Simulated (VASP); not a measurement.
Set up this calculation in VASP 6.6.1, as the native input.

```yaml
Task: single point
Functional: PBE
Potentials_or_basis: VASP PAW PBE potentials, release 64 (Co, O)
Cutoff: 520 eV
k_mesh: 10 × 10 × 10
Occupations: fermi-dirac, width 0.05 eV
Spin: no spin polarisation
Dipole_correction: no
Further_INCAR_settings: ALGO = Normal; EDIFF = 1e-06; NBANDS = 14
```

The structure of CoO lies in POSCAR:

```
CoO
1.0
    0.0000000000      2.3436418400      2.3436418400
    2.3436418400      0.0000000000      2.3436418400
    2.3436418400      2.3436418400      0.0000000000
Co O
1 1
Direct
    0.0000000000      0.0000000000      0.0000000000
    0.2500000000      0.2500000000      0.2500000000
```

These files were run (other wordings do the same):

INCAR

```
ALGO = Normal
EDIFF = 1E-6
ENCUT = 520
GGA = PE
ISIF = 2
ISMEAR = -1
LASPH = T
LCHARG = F
LREAL = F
LWAVE = F
NBANDS = 14
NELM = 80
PREC = Accurate
SIGMA = 0.05
```

KPOINTS

```
k-points
0
Gamma
  10 10 10
```

Potentials or basis: VASP PAW PBE potentials, release 64 (Co, O).

Run with:

```sh
$ cat potpaw_PBE.64/Co/POTCAR potpaw_PBE.64/O/POTCAR > POTCAR
$ mpirun -np 1 vasp_std > vasp.out
```

It gave:

| Item | Value |
| --- | --- |
| Pressure | -24.4 GPa |

Caveat: an odd number of electrons without spin polarisation forces a metal; a magnetic or distorted state may lie lower; the run has no spin polarisation.

Run time: 44 s on 1 thread of AMD EPYC 7R13 (shared host), peak memory 0.13 GiB.
